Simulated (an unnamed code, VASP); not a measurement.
Two plane-wave programs on MoSe2

```
Mo Se
1.0
     3.30540    0.00000    0.00000
    -1.65270    2.86256    0.00000
     0.00000    0.00000   13.08783
Mo Se
2 4
Direct
  0.33333 0.66667 0.25000
  0.66667 0.33333 0.75000
  0.66667 0.33333 0.37663
  0.66667 0.33333 0.12337
  0.33333 0.66667 0.87663
  0.33333 0.66667 0.62337
```

Alike in both runs: task single point; functional PBE; k mesh 12 × 12 × 2; occupations fermi-dirac, width 0.02 eV; non-collinear spin, spin-orbit coupling.

```csv
,VASP,unnamed code
version,VASP 6.6.1,unnamed code
potentials or method,"VASP PAW PBE potentials, release 64 (Mo_sv, Se)","plane waves, PAW"
plane-wave cutoff (eV),500,420
valence electrons in the cell,52,92
```

The unnamed code gave:

- pressure (GPa): 2.6
- traceless stress, the component that is largest in VASP (GPa): 1.05
- rms of the force components (eV/Å): 0.094

Problem. Which values does VASP return?

Solution. Pressure (GPa): 2.9; traceless stress, the component that is largest in VASP (GPa): 1.10; rms of the force components (eV/Å): 0.112.

Atom by atom the forces differ by 0.018 eV/Å (rms over components). VASP's potentials hold 52 valence electrons a cell and the unnamed code's 92, so a difference there can come from the potentials and not from the codes.

How long it took:

|  | VASP | unnamed code |
| --- | --- | --- |
| wall time | not given | 12 s |
| run on | 1 core | 8 threads |
| processor | AMD EPYC 9R45 (Zen 5) | Intel Xeon Platinum 8488C (Sapphire Rapids) |
| launch command | `mpirun -np 1 vasp_ncl > vasp.out` | `dft run input.yaml --threads 8 --pin off --max-ram 12902MiB --backend cpu --events-out ev --progress --plain --runs-dir out` |

Each run was timed once on a shared host, so it is rough. A time includes anything else that the run computed. The unnamed code was a development build.
